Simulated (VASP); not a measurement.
# PtSe2 (P-1) in VASP: a series of runs

Runs on PtSe2. Level: PBE. Tasks: single point.

Program: VASP 6.6.1. These are calculated values, not measurements. Logs are shortened: lines on timing, memory, paths and dates and some standing lists are left out, and cuts for length are marked.

## Step 1: The cell of the first run

The typed cell holds 3 atoms: a = 3.752 Å, b = 3.752 Å, c = 6.507 Å, α = 91.15°, β = 87.71°, γ = 120.00°.

## Step 2: Single point, PBE (shear of c along a, cell held: +4.0 %, then relaxed in part)

Contents of INCAR:

```
SYSTEM = PtSe2
ALGO     = Normal         ! electronic algorithm
EDIFF    = 1E-7           ! SCF threshold, eV
ENCUT    = 520            ! plane-wave cutoff, eV
GGA      = PE             ! functional
ISIF     = 2              ! what is computed and relaxed
ISMEAR   = 0              ! smearing method
LASPH    = .True.         ! aspherical terms in the spheres
LCHARG   = .False.        ! write CHGCAR
LREAL    = .False.        ! projectors in reciprocal space
LWAVE    = .False.        ! write WAVECAR
NBANDS   = 18             ! bands
NELM     = 60             ! most SCF steps
PREC     = Accurate       ! precision mode
SIGMA    = 0.02           ! smearing width, eV
```

Contents of KPOINTS:

```
k-points
0
Gamma
  12 12 4
  0 0 0
```

Contents of POSCAR:

```
PtSe2
1.0
    3.7515594721      0.0000000000      0.0000000000
   -1.8757797360      3.2489458066      0.0000000000
    0.2600532853      0.0000000000      6.5013321315
Pt Se
1 2
Direct
    0.0000000000      0.0000000000      0.0000000000
    0.6805800228      0.3333315703      0.7990020711
    0.3194199772      0.6666684297      0.2009979289
```

Potentials or basis: VASP PAW PBE potentials, release 64 (Pt, Se).

On the command line:

```console
$ cat potpaw_PBE.64/Pt/POTCAR potpaw_PBE.64/Se/POTCAR > POTCAR
$ mpirun -np 1 vasp_std > vasp.out
```

OUTCAR:

```text
SYSTEM = PtSe2
   EDIFF = 1E-7
   ENCUT = 520
   GGA = PE
   ISIF = 2
   ISMEAR = 0
   LASPH = .True.
   LREAL = .False.
   NELM = 60
   PREC = Accurate

 ion  position               nearest neighbor table
   1  0.000  0.000  0.000-   2 2.53   3 2.53   2 2.53   3 2.53   2 2.53   3 2.53
   2  0.681  0.333  0.799-   1 2.53   1 2.53   1 2.53
   3  0.319  0.667  0.201-   1 2.53   1 2.53   1 2.53

  LATTYP: Found a base centered monoclinic cell.
 ALAT       =     3.7515594721
 B/A-ratio  =     1.7320508075
 C/A-ratio  =     1.7343537179
 COS(beta)  =    -0.0399680384

  Lattice vectors:

 A1 = (  -1.8757797360,   3.2489458066,   0.0000000000)
 A2 = (  -1.8757797361,  -3.2489458066,   0.0000000000)
 A3 = (   0.2600532853,   0.0000000000,   6.5013321315)

Analysis of symmetry for initial positions (statically):
=====================================================================
 Subroutine PRICEL returns:
 Original cell was already a primitive cell.

 Routine SETGRP: Setting up the symmetry group for a
 base centered monoclinic supercell.

 Subroutine GETGRP returns: Found  2 space group operations
 (whereof  2 operations were pure point group operations)
 out of a pool of  4 trial point group operations.

The static configuration has the point symmetry S_2 .

Analysis of symmetry for dynamics (positions and initial velocities):
=====================================================================
 Subroutine PRICEL returns:
 Original cell was already a primitive cell.

 Routine SETGRP: Setting up the symmetry group for a
 base centered monoclinic supercell.

 Subroutine GETGRP returns: Found  2 space group operations
 (whereof  2 operations were pure point group operations)
 out of a pool of  4 trial point group operations.

The dynamic configuration has the point symmetry S_2 .

 Subroutine INISYM returns: Found  2 space group operations
 (whereof  2 operations are pure point group operations),
 and found     1 'primitive' translations

----------------------------------------------------------------------------------------

                                     Primitive cell

  volume of cell :      79.2422

  direct lattice vectors                    reciprocal lattice vectors
     3.751559472  0.000000000  0.000000000     0.266555817  0.153896073 -0.010662233
    -1.875779736  3.248945807  0.000000000     0.000000000  0.307792145  0.000000000
     0.260053285  0.000000000  6.501332131     0.000000000  0.000000000  0.153814631

  length of vectors
     3.751559472  3.751559472  6.506531118     0.307976765  0.307792145  0.153814631

  position of ions in fractional coordinates (direct lattice)
     0.000000000  0.000000000  0.000000000
     0.680580023  0.333331570  0.799002071
     0.319419977  0.666668430  0.200997929

  ion indices of the primitive-cell ions
   primitive index   ion index
                 1           1
                 2           2
                 3           3

----------------------------------------------------------------------------------------

 KPOINTS: k-points

Automatic generation of k-mesh.
 Grid dimensions read from file:
 generate k-points for:   12   12    4

 Generating k-lattice:

  Cartesian coordinates                     Fractional coordinates (reciprocal lattice)
     0.022212985  0.012824673 -0.000888519     0.083333333  0.000000000 -0.000000000
     0.000000000  0.025649345  0.000000000     0.000000000  0.083333333  0.000000000
     0.000000000  0.000000000  0.038453658     0.000000000  0.000000000  0.250000000

  Length of vectors
     0.025664730  0.025649345  0.038453658

  Shift w.r.t. Gamma in fractional coordinates (k-lattice)
     0.000000000  0.000000000  0.000000000

 Subroutine IBZKPT returns following result:
 ===========================================

 Found    292 irreducible k-points:

 Following reciprocal coordinates:
            Coordinates               Weight
  0.000000  0.000000  0.000000      1.000000
  0.083333 -0.000000  0.000000      2.000000
 -0.083333  0.083333  0.000000      2.000000
  0.166667 -0.000000 -0.000000      2.000000
 -0.166667  0.166667  0.000000      2.000000
  0.250000  0.000000 -0.000000      2.000000
[... 16 lines left out ...]
  0.416667  0.083333  0.000000      2.000000
 -0.416667  0.500000  0.000000      2.000000
 [... further k-points ...]
   k-points           NKPTS =    292   k-points in BZ     NKDIM =    292   number of bands    NBANDS=     18
   number of dos      NEDOS =    301   number of ions     NIONS =      3
   total plane-waves  NPLWV =  37632
   dimension x,y,z NGX =    28 NGY =   28 NGZ =   48
   dimension x,y,z NGXF=    56 NGYF=   56 NGZF=   96
   ions per type =               1   2
   NGX,Y,Z   is equivalent  to a cutoff of  12.41, 12.41, 12.26 a.u.
   NGXF,Y,Z  is equivalent  to a cutoff of  24.82, 24.82, 24.53 a.u.
 SYSTEM =  PtSe2
   PREC   = accura    normal or accurate (medium, high low for compatibility)
   ISTART =      0    job   : 0-new  1-cont  2-samecut
   ICHARG =      2    charge: 1-file 2-atom 10-const
   ISPIN  =      1    spin polarized calculation?
   LNONCOLLINEAR =      F non collinear calculations
   LSORBIT =      F    spin-orbit coupling
   LASPH  =      T    aspherical Exc in radial PAW
   ENCUT  =  520.0 eV  38.22 Ry    6.18 a.u.   6.98  6.98 12.10*2*pi/ulx,y,z
   NELM   =     60;   NELMIN=  2; NELMDL= -5     # of ELM steps
   EDIFF  = 0.1E-06   stopping-criterion for ELM
   LREAL  =      F    real-space projection
   EDIFFG = 0.1E-05   stopping-criterion for IOM
   NSW    =      0    number of steps for IOM
   IBRION =     -1    ionic relax: 0-MD 1-quasi-New 2-CG
   NFREE  =      0    steps in history (QN), initial steepest desc. (CG)
   ISIF   =      2    stress and relaxation
   ISYM   =      2    0-nonsym 1-usesym 2-fastsym
   POTIM  = 0.5000    time-step for ionic-motion
   TEBEG  =    0.0;   TEEND  =   0.0 temperature during run
   PSTRESS=    0.0 pullay stress
   NELECT =      22.0000    total number of electrons
   NUPDOWN=      -1.0000    fix difference up-down
   EMIN   =  10.00;   EMAX   =-10.00  energy-range for DOS
   EFERMI =   0.00;   METHOD = LEGACY
   ISMEAR =     0;   SIGMA  =   0.02  broadening in eV -4-tet -1-fermi 0-gaus
   EFERMI_NEDOS =   21; number of points for ismear=-14 and -15
   IALGO  =     38    algorithm
   IMIX   =      4    mixing-type and parameters
     AMIX     =   0.40;   BMIX     =  1.00
     AMIX_MAG =   1.60;   BMIX_MAG =  1.00
  volume/ion in A,a.u.               =      26.41       178.25
  Fermi-wavevector in a.u.,A,eV,Ry     =   1.067981  2.018191 15.518578  1.140583
  Thomas-Fermi vector in A             =   2.203615
   LORBIT       =      0    0 simple, 1 ext, 2 COOP (PROOUT), +10 PAW based schemes
   GGA     = PE    functional components
   LHFCALC =     F    Hartree Fock is set to
   AEXX    =    0.0000 exact exchange contribution
   IVDW    =     0    specifies the selected vdW correction
   LEPSILON=     F    determine dielectric tensor
   LRPA    =     F    only Hartree local field effects (RPA)
 non-spin polarized calculation
 Gauss-broadening in eV      SIGMA  =   0.02
  energy-cutoff  :      520.00
  volume of cell :       79.24
 maximum number of plane-waves:      2151
   NGX = 13   NGY = 13   NGZ = 25

 number of electron      21.9999995 magnetization

 Free energy of the ion-electron system (eV)
  ---------------------------------------------------
  ext. energy  EPLUGINS =         0.00000000
  ---------------------------------------------------
  free energy    TOTEN  =       -14.30285683 eV

  energy without entropy =      -14.30285683  energy(sigma->0) =      -14.30285683

 E-fermi :   3.2121     XC(G=0):  -8.9887

 val. band max:        3.0687269868   @ k =  -0.0833   0.1667   0.0000
 cond. band min:       3.9170727465   @ k =  -0.2500   0.0000   0.2500
 fundamental gap:      0.8483457597
 Fermi energy:         3.2121366749

 k-point     1 :       0.0000    0.0000    0.0000
  band No.  band energies     occupation
      1     -11.1373      2.00000
      2      -9.3022      2.00000
      3      -2.3441      2.00000
      4      -2.2178      2.00000
      5      -2.2168      2.00000
      6       0.0184      2.00000
[... 10 lines left out ...]
     17      11.1774      0.00000
     18      12.1546      0.00000

 k-point     2 :       0.0833   -0.0000    0.0000
  band No.  band energies     occupation
      1     -11.0652      2.00000
      2      -9.3104      2.00000
      3      -2.2709      2.00000
      4      -2.2137      2.00000
      5      -2.1720      2.00000
      6      -0.0828      2.00000
[... 10 lines left out ...]
     17      11.4565      0.00000
     18      12.3751      0.00000

 k-point     3 :      -0.0833    0.0833    0.0000
  band No.  band energies     occupation
      1     -11.0653      2.00000
      2      -9.3102      2.00000
      3      -2.2711      2.00000
      4      -2.2136      2.00000
      5      -2.1729      2.00000
      6      -0.0835      2.00000
[... 10 lines left out ...]
     17      11.4295      0.00000
     18      12.3816      0.00000

 k-point     4 :       0.1667   -0.0000   -0.0000
  band No.  band energies     occupation
      1     -10.8579      2.00000
      2      -9.3344      2.00000
      3      -2.2132      2.00000
      4      -2.0519      2.00000
      5      -2.0360      2.00000
      6      -0.4562      2.00000
[... 375 lines left out ...]
      4      -1.8281      2.00000
      5      -1.4385      2.00000
      6      -0.8756      2.00000
[... 10 lines left out ...]
     17      11.9572      0.00000
     18      12.7065      0.00000

 k-point    23 :       0.4167    0.0833    0.0000
  band No.  band energies     occupation
      1      -9.7173      2.00000
      2      -9.5129      2.00000
      3      -3.0375      2.00000
      4      -1.8018      2.00000
      5      -1.1432      2.00000
      6      -0.7078      2.00000
[... 10 lines left out ...]
     17      12.0322      0.00000
     18      12.2981      0.00000

 k-point    24 :      -0.4167    0.5000    0.0000
  band No.  band energies     occupation
      1      -9.7129      2.00000
      2      -9.5172      2.00000
      3      -3.0486      2.00000
      4      -1.7996      2.00000
      5      -1.1208      2.00000
      6      -0.7294      2.00000
[... 10 lines left out ...]
     17      12.0557      0.00000
     18      12.8135      0.00000

 [... further k-points ...]

------------------------ aborting loop because EDIFF is reached ----------------------------------------

  FORCE on cell =-STRESS in cart. coord.  units (eV):
  Direction    XX          YY          ZZ          XY          YZ          ZX
  --------------------------------------------------------------------------------------
  -------------------------------------------------------------------------------------
  Total       -0.0227433     -0.0241016     -0.0120246      0.0088056     -0.0028978     -0.0106665
  in kB       -0.4598408     -0.4873036     -0.2431218      0.1780386     -0.0585893     -0.2156633
  external PRESSURE =      -0.3967554 kB  Pullay stress =       0.0000000 kB

 VOLUME and BASIS-vectors are now :
 -----------------------------------------------------------------------------
  energy-cutoff  :      520.00
  volume of cell :       79.24
      direct lattice vectors                 reciprocal lattice vectors
     3.751559472  0.000000000  0.000000000     0.266555817  0.153896073 -0.010662233
    -1.875779736  3.248945807  0.000000000     0.000000000  0.307792145  0.000000000
     0.260053285  0.000000000  6.501332131     0.000000000  0.000000000  0.153814631

 POSITION                                       TOTAL-FORCE (eV/Angst)
 -----------------------------------------------------------------------------------
      0.00000      0.00000      0.00000         0.000000      0.000000      0.000000
      2.13576      1.08298      5.19458         0.000058      0.000172      0.003471
      0.00007      2.16597      1.30675        -0.000058     -0.000172     -0.003471
 -----------------------------------------------------------------------------------
    total drift:                                0.000000      0.000000      0.000000

  FREE ENERGIE OF THE ION-ELECTRON SYSTEM (eV)
  ---------------------------------------------------
  free  energy   TOTEN  =       -14.3028568297 eV

  energy  without entropy=      -14.3028568297  energy(sigma->0) =      -14.30285683
```

It took 2.6 min on 1 thread of Intel Xeon 6975P-C (Granite Rapids), shared host; peak memory 0.51 GiB.

What came out:

```yaml
Free_energy: -14.3029 eV
Pressure: 0.0 GPa
Largest_force: 0.003 eV/Å
Band_gap_on_the_k_mesh: 0.85 eV (least direct gap 1.02 eV)
```

Forces on the atoms (eV/Å):
```
Pt   0.000  0.000  0.000
Se   0.000  0.000  0.003
Se   0.000  0.000 -0.003
```

Levels at points of the mesh, in eV from the valence-band top:
```csv
k point,band 8,band 9,band 10,band 11,band 12,band 13,band 14,band 15
"(0.00, 0.00, 0.00)",-1.61,-0.29,-0.27,-0.22,2.61,2.63,4.16,5.19
"(0.50, 0.00, 0.00)",-2.50,-2.17,-2.11,-1.85,1.88,2.49,4.73,6.10
"(0.50, 0.50, 0.00)",-2.50,-2.16,-2.11,-1.87,1.99,2.50,4.57,5.97
"(0.00, 0.50, 0.00)",-2.50,-2.16,-2.11,-1.87,1.93,2.49,4.66,6.03
"(0.00, 0.00, 0.50)",-1.36,-1.31,-0.32,-0.30,2.68,2.70,5.25,5.82
"(0.50, 0.00, 0.50)",-2.54,-2.22,-2.06,-1.40,2.21,2.34,4.29,5.65
"(0.50, 0.50, 0.50)",-2.54,-2.23,-2.06,-1.37,2.08,2.34,4.47,5.79
"(0.00, 0.50, 0.50)",-2.54,-2.23,-2.06,-1.38,2.14,2.35,4.38,5.71
```

Caveat: the cell differs from its parent crystal (shear of c along a, cell held: +4.0 %, then relaxed in part); spin-orbit coupling is left out, which moves the levels of the heavy elements.

## Step 3: Single point, PBE

Contents of INCAR:

```
PREC = Accurate
ENCUT = 520
EDIFF = 1E-6
ISMEAR = 0
SIGMA = 0.02
LREAL = False
LASPH = True
NELM = 100
ALGO = Normal
ISIF = 2
LWAVE = False
LCHARG = False
GGA = PE
NBANDS = 18
```

Contents of KPOINTS:

```
Automatic mesh
0
Gamma
  12 12 4
```

POSCAR is that of step 2.

Potentials or basis: VASP PAW PBE potentials, release 64 (Pt, Se).

On the command line:

```console
$ cat potpaw_PBE.64/Pt/POTCAR potpaw_PBE.64/Se/POTCAR > POTCAR
$ mpirun -np 1 vasp_std > vasp.out
```

Run time: 2 min. Hardware: 1 thread of Intel Xeon 6975P-C (Granite Rapids), shared host; peak memory 0.52 GiB.

The run converged. Its results:

| Quantity | Value |
| --- | --- |
| Free energy | -14.3029 eV |
| Pressure | 0.0 GPa |
| Largest force | 0.004 eV/Å |
| Band gap on the k mesh | 0.85 eV (least direct gap 1.02 eV) |

Forces on the atoms (eV/Å):
```
Pt   0.000  0.000  0.000
Se   0.000  0.000  0.004
Se   0.000  0.000 -0.004
```

Levels at points of the mesh, in eV from the valence-band top:
```csv
k point,band 8,band 9,band 10,band 11,band 12,band 13,band 14,band 15
"(0.00, 0.00, 0.00)",-1.61,-0.29,-0.27,-0.22,2.61,2.63,4.16,5.19
"(0.50, 0.00, 0.00)",-2.50,-2.17,-2.11,-1.85,1.88,2.49,4.73,6.10
"(0.50, 0.50, 0.00)",-2.50,-2.16,-2.11,-1.87,1.99,2.50,4.57,5.97
"(0.00, 0.50, 0.00)",-2.50,-2.16,-2.11,-1.87,1.93,2.49,4.66,6.03
"(0.00, 0.00, 0.50)",-1.36,-1.31,-0.32,-0.30,2.68,2.70,5.25,5.82
"(0.50, 0.00, 0.50)",-2.54,-2.22,-2.06,-1.40,2.21,2.34,4.29,5.65
"(0.50, 0.50, 0.50)",-2.54,-2.23,-2.06,-1.37,2.08,2.34,4.47,5.79
"(0.00, 0.50, 0.50)",-2.54,-2.23,-2.06,-1.38,2.14,2.35,4.38,5.71
```

Caveat: spin-orbit coupling is left out, which moves the levels of the heavy elements.
